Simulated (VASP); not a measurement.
Set up this calculation in VASP 6.6.1, as the native input.

| Property | Result |
| --- | --- |
| Task | single point |
| Functional | LDA |
| Potentials or basis | VASP PAW LDA potentials, release 64 (Mg) |
| Cutoff | 520 eV |
| k mesh | 18 × 18 × 18 |
| Occupations | gaussian, width 0.15 eV |
| Spin | no spin polarisation |
| Dipole correction | no |
| Further INCAR settings | ALGO = Normal; EDIFF = 1e-06; NBANDS = 7 |

The structure of Mg lies in POSCAR:

```
Mg
1.0
   -1.7727644967      1.7727644967      1.6841262719
    1.7727644967     -1.7727644967      1.6841262719
    1.7727644967      1.7727644967     -1.6841262719
Mg
1
Direct
    0.0000000000      0.0000000000      0.0000000000
```

This cell differs from its parent crystal: strain +0.000 along x and y, -0.050 along z.

One way to write it, as run:

INCAR

```
  ALGO = Normal
  EDIFF = 1E-6
  ENCUT = 520
  GGA = CA
  ISIF = 2
  ISMEAR = 0
  LASPH = True
  LCHARG = False
  LREAL = False
  LWAVE = False
  NBANDS = 7
  NELM = 60
  PREC = Accurate
  SIGMA = 0.15
```

KPOINTS

```
k-points
0
Gamma
  18 18 18
```

Potentials or basis: VASP PAW LDA potentials, release 64 (Mg).

Command:

```sh
$ cat potpaw_LDA.64/Mg/POTCAR > POTCAR
$ mpirun -np 1 vasp_std > vasp.out
```

It gave:

```json
{
  "Pressure": "0.5 GPa",
  "Band gap on the k mesh": "zero (bands 1 and 2 overlap by 4.83 eV)"
}
```

Caveat: the cell differs from its parent crystal (strain +0.000 along x and y, -0.050 along z).

Run time: 23 s on 1 thread of Intel Xeon 8481C, on a shared host, peak memory 0.18 GiB.
